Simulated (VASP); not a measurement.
# Al2RhI4 (P3m1) in VASP: single point with PBE

Aim: the single point of Al2RhI4 with PBE.

All numbers are computed with VASP 6.6.1; they aren't measurements. Logs are shortened: lines on timing, memory, paths and dates and some standing lists are left out, and cuts for length are marked.

## (1) The cell of the first run

It takes space group P3m1 (No. 156, trigonal). Conventional cell: a = 4.093 Å, b = 4.093 Å, c = 16.627 Å, α = 90.00°, β = 90.00°, γ = 120.00°. Al (site symmetry 3m) has 6 I at 3.00 to 3.90 Å and 6 Al at 4.09 Å and 1 Rh at 4.14 Å within 4.2 Å. Al (site symmetry 3m) has 6 I at 3.01 to 3.10 Å and 6 Al at 4.09 Å within 4.1 Å. Within 3.4 Å of Rh (site symmetry 3m) lie 4 I at 2.58 to 2.72 Å. Within 3.6 Å of I (site symmetry 3m) lie 1 Rh at 2.72 Å and 3 Al at 3.10 Å. I (site symmetry 3m) has 3 Rh at 2.58 Å within 3.4 Å. Within 4.1 Å of I (site symmetry 3m) lie 3 Al at 3.00 Å and 6 I at 4.09 Å. I (site symmetry 3m) has 3 Al at 3.01 Å and 7 I at 3.88 to 4.09 Å within 4.1 Å.

The cell was built from a structure type or drawn by symmetry, and may not be a known phase.

## (2) Single point, PBE, collinear spin, ferromagnetic start

The input, INCAR:

```
SYSTEM = Al2RhI4
PREC     = Accurate       ! precision mode
ENCUT    = 500            ! plane-wave cutoff, eV
EDIFF    = 1E-6           ! SCF threshold, eV
ISMEAR   = 0              ! smearing method
SIGMA    = 0.1            ! smearing width, eV
LREAL    = .False.        ! projectors in reciprocal space
LASPH    = .True.         ! aspherical terms in the spheres
NELM     = 200            ! most SCF steps
ALGO     = Normal         ! electronic algorithm
ISIF     = 2              ! what is computed and relaxed
LWAVE    = .False.        ! write WAVECAR
LCHARG   = .True.         ! write CHGCAR
ISPIN    = 2              ! spin polarisation
MAGMOM   = 0 0 1 0 0 0 0  ! initial moments
LORBIT   = 11             ! projections on sites
LMAXMIX  = 4              ! l up to which the mixer works
GGA      = PE             ! functional
LELF     = .True.         ! ELF
LVHAR    = .True.       
NBANDS   = 38             ! bands
GGA_COMPAT= .False.
```

The input, KPOINTS:

```
regular mesh
0
Gamma
  6 6 1
  0 0 0
```

The input, POSCAR:

```
Al2RhI4
1.0
    4.0925844242      0.0000000000      0.0000000000
   -2.0462922121      3.5442820785      0.0000000000
    0.0000000000      0.0000000000     16.6269052834
Al Rh I
2 1 4
Direct
    0.3333333333      0.6666666667      0.7784180139
    0.0000000000      0.0000000000      0.2452339142
    0.3333333333      0.6666666667      0.5296851538
    0.3333333333      0.6666666667      0.3663290266
    0.0000000000      0.0000000000      0.5915308719
    0.0000000000      0.0000000000      0.8897620864
    0.3333333333      0.6666666667      0.1330399532
```

Potentials or basis: VASP PAW PBE potentials, release 64 (Al, Rh_pv, I).

On the command line:

```console
$ cat potpaw_PBE.64/Al/POTCAR potpaw_PBE.64/Rh_pv/POTCAR potpaw_PBE.64/I/POTCAR > POTCAR
$ mpirun -np 1 vasp_std > vasp.out
```

OUTCAR:

```text
SYSTEM = Al2RhI4
   PREC = Accurate
   ENCUT = 500
   EDIFF = 1E-6
   ISMEAR = 0
   LREAL = .False.
   LASPH = .True.
   NELM = 200
   ISIF = 2
   ISPIN = 2
   LORBIT = 11
   GGA = PE

 ion  position               nearest neighbor table
   1  0.333  0.667  0.778-   6 3.00   6 3.00   6 3.00
   2  0.000  0.000  0.245-   7 3.01   7 3.01   7 3.01   4 3.10   4 3.10   4 3.10
   3  0.333  0.667  0.530-   5 2.58   5 2.58   5 2.58   4 2.72
   4  0.333  0.667  0.366-   3 2.72   2 3.10   2 3.10   2 3.10
   5  0.000  0.000  0.592-   3 2.58   3 2.58   3 2.58
   6  0.000  0.000  0.890-   1 3.00   1 3.00   1 3.00
   7  0.333  0.667  0.133-   2 3.01   2 3.01   2 3.01

  LATTYP: Found a hexagonal cell.
 ALAT       =     4.0925844242
 C/A-ratio  =     4.0626908476

  Lattice vectors:

 A1 = (   4.0925844242,   0.0000000000,   0.0000000000)
 A2 = (  -2.0462922121,   3.5442820785,   0.0000000000)
 A3 = (   0.0000000000,   0.0000000000,  16.6269052834)

Analysis of symmetry for initial positions (statically):
=====================================================================
 Subroutine PRICEL returns:
 Original cell was already a primitive cell.

 Routine SETGRP: Setting up the symmetry group for a
 hexagonal supercell.

 Subroutine GETGRP returns: Found  6 space group operations
 (whereof  6 operations were pure point group operations)
 out of a pool of 24 trial point group operations.

The static configuration has the point symmetry C_3v.

Analysis of symmetry for dynamics (positions and initial velocities):
=====================================================================
 Subroutine PRICEL returns:
 Original cell was already a primitive cell.

 Routine SETGRP: Setting up the symmetry group for a
 hexagonal supercell.

 Subroutine GETGRP returns: Found  6 space group operations
 (whereof  6 operations were pure point group operations)
 out of a pool of 24 trial point group operations.

The dynamic configuration has the point symmetry C_3v.

Analysis of structural, dynamic, and magnetic symmetry:
=====================================================================
 Subroutine PRICEL returns:
 Original cell was already a primitive cell.

 Routine SETGRP: Setting up the symmetry group for a
 hexagonal supercell.

 Subroutine GETGRP returns: Found  6 space group operations
 (whereof  6 operations were pure point group operations)
 out of a pool of 24 trial point group operations.

The overall configuration has the point symmetry C_3v.

 Subroutine INISYM returns: Found  6 space group operations
 (whereof  6 operations are pure point group operations),
 and found     1 'primitive' translations

----------------------------------------------------------------------------------------

                                     Primitive cell

  volume of cell :     241.1778

  direct lattice vectors                    reciprocal lattice vectors
     4.092584424  0.000000000  0.000000000     0.244344379  0.141072293  0.000000000
    -2.046292212  3.544282079  0.000000000     0.000000000  0.282144586  0.000000000
     0.000000000  0.000000000 16.626905283     0.000000000  0.000000000  0.060143483

  length of vectors
     4.092584424  4.092584424 16.626905283     0.282144586  0.282144586  0.060143483

  position of ions in fractional coordinates (direct lattice)
     0.333333333  0.666666667  0.778418014
     0.000000000  0.000000000  0.245233914
     0.333333333  0.666666667  0.529685154
     0.333333333  0.666666667  0.366329027
     0.000000000  0.000000000  0.591530872
     0.000000000  0.000000000  0.889762086
     0.333333333  0.666666667  0.133039953

  ion indices of the primitive-cell ions
   primitive index   ion index
                 1           1
                 2           2
                 3           3
                 4           4
                 5           5
                 6           6
                 7           7

----------------------------------------------------------------------------------------

 KPOINTS: regular mesh

Automatic generation of k-mesh.
[... 31 lines left out ...]
   number of dos      NEDOS =    301   number of ions     NIONS =      7
   total plane-waves  NPLWV = 113400
   dimension x,y,z NGX =    30 NGY =   30 NGZ =  126
   dimension x,y,z NGXF=    60 NGYF=   60 NGZF=  252
   ions per type =               2   1   4
   NGX,Y,Z   is equivalent  to a cutoff of  12.19, 12.19, 12.60 a.u.
   NGXF,Y,Z  is equivalent  to a cutoff of  24.37, 24.37, 25.20 a.u.
 SYSTEM =  Al2RhI4
   PREC   = accura    normal or accurate (medium, high low for compatibility)
   ISTART =      0    job   : 0-new  1-cont  2-samecut
   ICHARG =      2    charge: 1-file 2-atom 10-const
   ISPIN  =      2    spin polarized calculation?
   LNONCOLLINEAR =      F non collinear calculations
   LSORBIT =      F    spin-orbit coupling
   LASPH  =      T    aspherical Exc in radial PAW
   ENCUT  =  500.0 eV  36.75 Ry    6.06 a.u.   7.46  7.46 30.31*2*pi/ulx,y,z
   NELM   =    200;   NELMIN=  2; NELMDL= -5     # of ELM steps
   EDIFF  = 0.1E-05   stopping-criterion for ELM
   LREAL  =      F    real-space projection
   EDIFFG = 0.1E-04   stopping-criterion for IOM
   NSW    =      0    number of steps for IOM
   IBRION =     -1    ionic relax: 0-MD 1-quasi-New 2-CG
   NFREE  =      0    steps in history (QN), initial steepest desc. (CG)
   ISIF   =      2    stress and relaxation
   ISYM   =      2    0-nonsym 1-usesym 2-fastsym
   POTIM  = 0.5000    time-step for ionic-motion
   TEBEG  =    0.0;   TEEND  =   0.0 temperature during run
   PSTRESS=    0.0 pullay stress
   NELECT =      49.0000    total number of electrons
   NUPDOWN=      -1.0000    fix difference up-down
   EMIN   =  10.00;   EMAX   =-10.00  energy-range for DOS
   EFERMI =   0.00;   METHOD = LEGACY
   ISMEAR =     0;   SIGMA  =   0.10  broadening in eV -4-tet -1-fermi 0-gaus
   EFERMI_NEDOS =   21; number of points for ismear=-14 and -15
   IALGO  =     38    algorithm
   IMIX   =      4    mixing-type and parameters
     AMIX     =   0.40;   BMIX     =  1.00
     AMIX_MAG =   1.60;   BMIX_MAG =  1.00
  volume/ion in A,a.u.               =      34.45       232.51
  Fermi-wavevector in a.u.,A,eV,Ry     =   0.962412  1.818695 12.602220  0.926237
  Thomas-Fermi vector in A             =   2.091869
   LORBIT       =     11    0 simple, 1 ext, 2 COOP (PROOUT), +10 PAW based schemes
   GGA     = PE    functional components
   LHFCALC =     F    Hartree Fock is set to
   AEXX    =    0.0000 exact exchange contribution
   IVDW    =     0    specifies the selected vdW correction
   LEPSILON=     F    determine dielectric tensor
   LRPA    =     F    only Hartree local field effects (RPA)
 spin polarized calculation
 Gauss-broadening in eV      SIGMA  =   0.10
  energy-cutoff  :      500.00
  volume of cell :      241.18
 maximum number of plane-waves:      6171
 NGX is ok and might be reduce to    30
   NGX = 15   NGY = 15   NGZ = 61

 number of electron      48.9999992 magnetization       0.7383611

 Free energy of the ion-electron system (eV)
  ---------------------------------------------------
  ext. energy  EPLUGINS =         0.00000000
  ---------------------------------------------------
  free energy    TOTEN  =       -20.34420042 eV

  energy without entropy =      -20.31296779  energy(sigma->0) =      -20.32858411

 E-fermi :   4.1391     XC(G=0):  -8.3615

 val. band max:        4.1176013872   @ k =   0.3333   0.1667   0.0000
 cond. band min:       4.1856565969   @ k =   0.1667   0.1667   0.0000
 fundamental gap:      0.0680552097
 Fermi energy:         4.1390981289

 spin component 1

 k-point     1 :       0.0000    0.0000    0.0000
  band No.  band energies     occupation
      1     -41.8297      1.00000
      2     -41.8297      1.00000
      3     -41.6555      1.00000
      4     -10.1693      1.00000
      5      -9.6160      1.00000
      6      -9.2578      1.00000
[... 262 lines left out ...]
     35      10.3321      0.00000
     36      10.7119      0.00000
 Fermi energy:         4.1390981289

 spin component 2

 k-point     1 :       0.0000    0.0000    0.0000
  band No.  band energies     occupation
      1     -41.5407      1.00000
      2     -41.5407      1.00000
      3     -41.3718      1.00000
      4     -10.1150      1.00000
      5      -9.5733      1.00000
      6      -9.2412      1.00000
[... 262 lines left out ...]
     35      10.3735      0.00000
     36      10.7530      0.00000
 [bands above 36 left out]

------------------------ aborting loop because EDIFF is reached ----------------------------------------

  FORCE on cell =-STRESS in cart. coord.  units (eV):
  Direction    XX          YY          ZZ          XY          YZ          ZX
  --------------------------------------------------------------------------------------
  -------------------------------------------------------------------------------------
  Total       -0.0904863     -0.0904863      0.3788230      0.0000000      0.0000000      0.0000000
  in kB       -0.6011129     -0.6011129      2.5165730      0.0000000      0.0000000      0.0000000
  external PRESSURE =       0.4381157 kB  Pullay stress =       0.0000000 kB

 VOLUME and BASIS-vectors are now :
 -----------------------------------------------------------------------------
  energy-cutoff  :      500.00
  volume of cell :      241.18
      direct lattice vectors                 reciprocal lattice vectors
     4.092584424  0.000000000  0.000000000     0.244344379  0.141072293  0.000000000
    -2.046292212  3.544282079  0.000000000     0.000000000  0.282144586  0.000000000
     0.000000000  0.000000000 16.626905283     0.000000000  0.000000000  0.060143483

 POSITION                                       TOTAL-FORCE (eV/Angst)
 -----------------------------------------------------------------------------------
     -0.00000      2.36285     12.94268         0.000000      0.000000      0.058762
      0.00000      0.00000      4.07748         0.000000      0.000000      0.006904
     -0.00000      2.36285      8.80702         0.000000     -0.000000     -0.106637
     -0.00000      2.36285      6.09092         0.000000     -0.000000      0.079127
      0.00000      0.00000      9.83533        -0.000000     -0.000000      0.029451
      0.00000      0.00000     14.79399         0.000000      0.000000     -0.020992
     -0.00000      2.36285      2.21204        -0.000000      0.000000     -0.046614
 -----------------------------------------------------------------------------------
    total drift:                                0.000000     -0.000000      0.000447

  FREE ENERGIE OF THE ION-ELECTRON SYSTEM (eV)
  ---------------------------------------------------
  free  energy   TOTEN  =       -20.3442004232 eV

  energy  without entropy=      -20.3129677892  energy(sigma->0) =      -20.32858411

 total charge

# of ion       s       p       d       tot
------------------------------------------
    1        0.605   0.137   0.000   0.742
    2        0.540   0.168   0.000   0.708
    3        0.289   6.174   7.326  13.789
    4        1.518   2.703   0.042   4.264
    5        1.512   2.644   0.105   4.261
    6        1.516   2.753   0.020   4.289
    7        1.519   2.735   0.022   4.276
--------------------------------------------------
tot          7.499  17.314   7.515  32.328

 magnetization (x)

# of ion       s       p       d       tot
------------------------------------------
    1        0.002   0.001   0.000   0.003
    2        0.046   0.003   0.000   0.050
    3        0.002   0.010   0.361   0.372
    4        0.002   0.041   0.002   0.044
    5        0.004   0.044   0.001   0.050
    6        0.000   0.003   0.000   0.003
    7        0.001   0.031   0.002   0.034
--------------------------------------------------
tot          0.057   0.132   0.366   0.555
```

Run time: 1.8 min. Hardware: 1 thread of Intel Xeon 6975P-C (Granite Rapids), shared host; peak memory 0.44 GiB.

What came out:

```yaml
Free_energy: -20.3442 eV
Pressure: 0.0 GPa
Largest_force: 0.107 eV/Å
Net_moment: 0.74 μB per cell
Site_moments: Al +0.00, +0.05; Rh +0.37; I +0.04, +0.05, +0.00, +0.03 μB
Valence_electrons_inside_the_program's_atomic_spheres: Al 0.74, 0.71; Rh 13.79; I 4.26, 4.29, 4.28 (each value once)
```

Forces in eV/Å, atoms in the order of the input:
```
Al   0.000  0.000  0.059
Al   0.000  0.000  0.007
Rh   0.000  0.000 -0.107
I    0.000  0.000  0.079
I    0.000  0.000  0.029
I    0.000  0.000 -0.021
I    0.000  0.000 -0.047
```

Caveat: the k points lie up to 0.38 Å⁻¹ apart; spin-orbit coupling is left out, which moves the levels of the heavy elements; this functional lacks dispersion, which binds the layers, so the pressure and a relaxed spacing across them are unreliable.
